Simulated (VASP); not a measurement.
Input of a VASP 6.6.1 run:

INCAR

```
SYSTEM = Mg2NCl
PREC = Accurate ; ENCUT = 600
EDIFF = 1E-6 ; ISMEAR = 0
SIGMA = 0.1 ; LREAL = .FALSE.
LASPH = .TRUE. ; NELM = 120
ALGO = Normal ; ISIF = 2
LWAVE = .FALSE. ; LCHARG = .TRUE.
GGA = PS ; LELF = .TRUE.
LVHAR = .TRUE. ; ISYM = 0
NBANDS = 46 ; GGA_COMPAT = .FALSE.
```

File KPOINTS:

```
Automatic mesh
0
Gamma
  3 3 2
  0 0 0.5
```

The input POSCAR:

```
Mg2NCl
1.0
    3.3213332322      5.7527179070      0.0000000000
   -3.3213332322      5.7527179070      0.0000000000
    0.0000000000      3.8351452713      6.0029770000
Mg N Cl
8 4 4
Direct
    0.7771850000      0.7771850000      0.6684450000
    0.7771850000      0.2771850000      0.6684450000
    0.2771850000      0.7771850000      0.6684450000
    0.2771850000      0.2771850000      0.6684450000
    0.2228150000      0.2228150000      0.3315550000
    0.2228150000      0.7228150000      0.3315550000
    0.7228150000      0.2228150000      0.3315550000
    0.7228150000      0.7228150000      0.3315550000
    0.5000000000      0.5000000000      0.5000000000
    0.5000000000      0.0000000000      0.5000000000
    0.0000000000      0.5000000000      0.5000000000
    0.0000000000      0.0000000000      0.5000000000
    0.0000000000      0.0000000000      0.0000000000
    0.0000000000      0.5000000000      0.0000000000
    0.5000000000      0.0000000000      0.0000000000
    0.5000000000      0.5000000000      0.0000000000
```

Potentials or basis: VASP PAW PBE potentials, release 64 (Mg, N, Cl).

The run is started by

```sh
$ cat potpaw_PBE.64/Mg/POTCAR potpaw_PBE.64/N/POTCAR potpaw_PBE.64/Cl/POTCAR > POTCAR
$ mpirun -np 1 vasp_std > vasp.out
```

**Question.** Predict the largest force.

**Answer.** 0.062 eV/Å.

**Question.** Predict the pressure.

**Answer.** -3.0 GPa.

**Question.** What does it give for the band gap on the k mesh?

**Answer.** 3.16 eV.

Stress tensor (GPa, compression positive):
```
-3.03  0.00  0.00
 0.00 -3.07 -0.12
 0.00 -0.12 -2.83
```

Caveat: the k points lie up to 0.52 Å⁻¹ apart; the PAW data sets were made with another functional, which shifts forces and pressure a little; a shifted mesh leaves out Γ, where band edges can lie. A k mesh can miss the band edges.

Timing: the PBEsol single point behind this (16 atoms in its input) took 5.4 min of wall time on one MPI rank of Intel Xeon 8481C. The host was shared with other jobs.
